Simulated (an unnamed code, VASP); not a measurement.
## Two plane-wave programs on S

Contents of INCAR:

```
SYSTEM = S
PREC = Accurate ; ENCUT = 520
EDIFF = 1E-6 ; ISMEAR = -1
SIGMA = 0.08 ; LREAL = .FALSE.
LASPH = .TRUE. ; NELM = 100
ALGO = Normal ; ISIF = 2
LWAVE = .FALSE. ; LCHARG = .TRUE.
GGA = PE ; LELF = .TRUE.
LVHAR = .TRUE. ; NBANDS = 9
```

File KPOINTS:

```
Automatic mesh
0
G
  16 16 14
  0 0 0
```

File POSCAR:

```
S
1.0
    3.4109761051      0.0000000000      0.0000000000
   -1.7054880526      2.9539919587      0.0000000000
    0.0000000000      0.0000000000      2.1522205766
S
1
Direct
    0.0000000000      0.0000000000      0.0000000000
```

Input for the unnamed code:

```yaml
crystal:
  lattice:
    - [3.4109761051, 0.0, 0.0]
    - [-1.7054880526, 2.9539919587, 0.0]
    - [0.0, 0.0, 2.1522205766]
  atoms:
    - { symbol: S, position: [0.0, 0.0, 0.0] }
kpoints:
  mp_grid: { grid: [16, 16, 14] }
scf:
  occupations: { method: fermi_dirac, width: 0.08 }
hamiltonian:
  xc: pbe
  pseudopotentials: { kind: paw }
output:
  forces: true
  stress: true
  eigenvalues: true
  populations: true
```

Change from the starting cell: volume scaled by 0.68, PAW files.

Alike in both runs: task single point; functional PBE; k mesh 16 × 16 × 14; occupations fermi-dirac, width 0.08 eV; no spin polarisation.

|  | VASP | unnamed code |
| --- | --- | --- |
| version | VASP 6.6.1 | unnamed code |
| potentials or method | VASP PAW PBE potentials, release 64 (S) | PAW with the unnamed code's default frozen-core files, scalar-relativistic |
| plane-wave cutoff (eV) | 520 | 420 |
| valence electrons in the cell | 6 | 6 |

The unnamed code gave:

* pressure (GPa): 0.5
* traceless stress, the component that is largest in VASP (GPa): 0.18

Task: Which values does VASP return?

Result: Pressure (GPa): 0.3; traceless stress, the component that is largest in VASP (GPa): -0.03.

The functional is the same, so the differences come from potentials, cutoffs and numerics.

Cost of the runs:

- unnamed code: 2.5 s of wall time on 1 thread of an Arm Neoverse V2, started by `dft run input.yaml --threads 1 --pin off --max-ram 2048MiB --backend cpu --events-out ev --progress --plain --runs-dir out`.

Each time is that of a single run on a host shared with other jobs, which can slow it. A time includes anything else that the run computed. The unnamed code was a development build. These times show the scale of the cost.
